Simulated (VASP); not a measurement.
# NaTe2 (C2/m) in VASP: further runs, part 2 of 2

VASP 6.6.1. The steps go on from the part before.

## Step 3: Relaxation of cell and atoms, PBE

Contents of INCAR:

```
SYSTEM = NaTe2
PREC     = Accurate       ! precision mode
ENCUT    = 600            ! plane-wave cutoff, eV
EDIFF    = 1E-6           ! SCF threshold, eV
ISMEAR   = 0              ! smearing method
SIGMA    = 0.1            ! smearing width, eV
LREAL    = .False.        ! projectors in reciprocal space
LASPH    = .True.         ! aspherical terms in the spheres
NELM     = 80             ! most SCF steps
ALGO     = Normal         ! electronic algorithm
ISIF     = 3              ! what is computed and relaxed
LWAVE    = .False.        ! write WAVECAR
LCHARG   = .False.        ! write CHGCAR
GGA      = PE             ! functional
IBRION   = 2              ! ionic algorithm
NSW      = 90             ! ionic steps
EDIFFG   = -0.04          ! ionic threshold
```

Contents of KPOINTS:

```
regular mesh
0
Gamma
  4 4 4
  0 0 0
```

Contents of POSCAR:

```
NaTe2
1.0
    3.0920763000     -3.0920763000      0.0000000000
    3.0920763000      3.0920763000      0.0000000000
   -1.5460381500      0.0000000000      4.4258655900
Na Te
1 2
Direct
    0.0000000000      0.0000000000      0.5000000000
    0.5000000000      0.0000000000      0.0000000000
    0.0000000000      0.5000000000      0.0000000000
```

Potentials or basis: VASP PAW PBE potentials, release 64 (Na_pv, Te).

Started as:

```console
> cat potpaw_PBE.64/Na_pv/POTCAR potpaw_PBE.64/Te/POTCAR > POTCAR
> mpirun -np 1 vasp_std > vasp.out
```

OUTCAR:

```text
SYSTEM = NaTe2
   PREC = Accurate
   ENCUT = 600
   EDIFF = 1E-6
   ISMEAR = 0
   LREAL = .False.
   LASPH = .True.
   NELM = 80
   ISIF = 3
   GGA = PE
   IBRION = 2
   NSW = 90
   EDIFFG = -0.04

 ion  position               nearest neighbor table
   1  0.000  0.000  0.500-   2 2.81   3 2.81   3 2.81   2 2.81
   2  0.500  0.000  0.000-   1 2.81   1 2.81   3 3.09   3 3.09   3 3.09   3 3.09
   3  0.000  0.500  0.000-   1 2.81   1 2.81   2 3.09   2 3.09   2 3.09   2 3.09

  LATTYP: Found a base centered monoclinic cell.
 ALAT       =     6.1841526000
 B/A-ratio  =     1.0000000000
 C/A-ratio  =     0.7580869599
 COS(beta)  =    -0.3297774704

  Lattice vectors:

 A1 = (   3.0920763000,  -3.0920763000,   0.0000000000)
[... 681 lines left out ...]

--------------------------------------- Ionic step       14  -------------------------------------------

 number of electron      18.9999983 magnetization

------------------------ aborting loop because EDIFF is reached ----------------------------------------
[... 69 lines left out ...]
--------------------------------------- Ionic step       16  -------------------------------------------

 number of electron      18.9999984 magnetization

 Free energy of the ion-electron system (eV)
  ---------------------------------------------------
  ext. energy  EPLUGINS =         0.00000000
  ---------------------------------------------------
  free energy    TOTEN  =        -9.03953945 eV

  energy without entropy =       -9.03579886  energy(sigma->0) =       -9.03766915

 E-fermi :   4.1409     XC(G=0):  -8.0929

 val. band max:        3.8004434308   @ k =   0.0000   0.0000   0.2500
 cond. band min:       4.1652917703   @ k =   0.0000   0.0000   0.0000
 fundamental gap:      0.3648483395
 Fermi energy:         4.1408774028

 k-point     1 :       0.0000    0.0000    0.0000
  band No.  band energies     occupation
      1     -20.6039      2.00000
      2     -20.6024      2.00000
      3     -20.6024      2.00000
      4      -8.8343      2.00000
      5      -4.9863      2.00000
      6       0.1221      2.00000
      7       0.1231      2.00000
      8       0.7342      2.00000
      9       4.1653      0.72989
     10       5.1153      0.00000
     11       5.9067      0.00000
     12       5.9091      0.00000
     13       6.4640      0.00000
[... 396 lines left out ...]
  FREE ENERGIE OF THE ION-ELECTRON SYSTEM (eV)
  ---------------------------------------------------
  free  energy   TOTEN  =        -9.0395394471 eV

  energy  without entropy=       -9.0357988623  energy(sigma->0) =       -9.03766915

 reached required accuracy - stopping structural energy minimisation
```

It took 2.5 min on 1 thread of Intel Xeon 6975P-C (Granite Rapids), shared host; peak memory 0.24 GiB.

Results:

```yaml
Free_energy: -9.0395 eV
Relaxed_volume: 33.89 Å³/atom
Relaxed_cell: a = 4.493 Å, b = 4.493 Å, c = 5.036 Å, α = 89.67°, β = 89.67°, γ = 90.01°
Space_group_after_relaxing_to_0.1_Å: P4/mmm (No. 123)
Energy_gained_by_relaxing: 213.4 meV/atom
Ionic_steps: 16
Pressure_after_relaxing: 0.0 GPa
Band_gap_on_the_k_mesh: zero (an odd number of electrons rules out a gap without spin polarisation)
```

The path:
| step | energy change (eV) | largest force (eV/Å) | pressure (GPa) | volume (Å³) |
| --- | --- | --- | --- | --- |
| 1 | 0.0000 | 0.0000 | 8.43 | 84.63 |
| 2 | -0.4985 | 0.0000 | -0.74 | 103.99 |
| 3 | -0.4986 | 0.0000 | -0.70 | 103.80 |
| 4 | -0.5793 | 0.0000 | -0.23 | 103.50 |
| 5 | -0.6003 | 0.0000 | 0.36 | 103.11 |
| 6 | -0.6004 | 0.0000 | 0.34 | 103.13 |
| 7 | -0.6063 | 0.0000 | -0.09 | 104.35 |
| 8 | -0.6079 | 0.0000 | -0.47 | 105.55 |
| 9 | -0.6122 | 0.0000 | -0.48 | 105.39 |
| 10 | -0.6233 | 0.0000 | -0.48 | 104.82 |
| 11 | -0.6373 | 0.0000 | -0.37 | 103.36 |
| 12 | -0.5931 | 0.0000 | 0.52 | 99.08 |
| 13 | -0.6384 | 0.0000 | -0.33 | 103.03 |
| 14 | -0.6389 | 0.0000 | -0.22 | 102.70 |
| 15 | -0.6400 | 0.0000 | 0.13 | 101.28 |
| 16 | -0.6403 | 0.0000 | 0.02 | 101.66 |

Final structure:
```yaml
crystal:
  lattice:
    - [3.13521, -3.17722, 0.51315]
    - [3.13521, 3.17722, 0.51315]
    - [-0.77309, 0.00000, 4.97646]
  atoms:
    - { symbol: Na, position: [0.00000, 0.00000, 0.50000] }
    - { symbol: Te, position: [0.50000, 0.00000, 0.00000] }
    - { symbol: Te, position: [0.00000, 0.50000, 0.00000] }
```

Caveat: the k points lie up to 0.35 Å⁻¹ apart in the final cell, too coarse for converged energies and pressures of a metal; the volume moved by over 15 % at a fixed basis, so the end points are rough; spin-orbit coupling is left out, which moves the levels of the heavy elements; an odd number of electrons without spin polarisation forces a metal; a magnetic or distorted state may lie lower.

The gap in the log of VASP goes by the Fermi energy; the results here count the filled bands.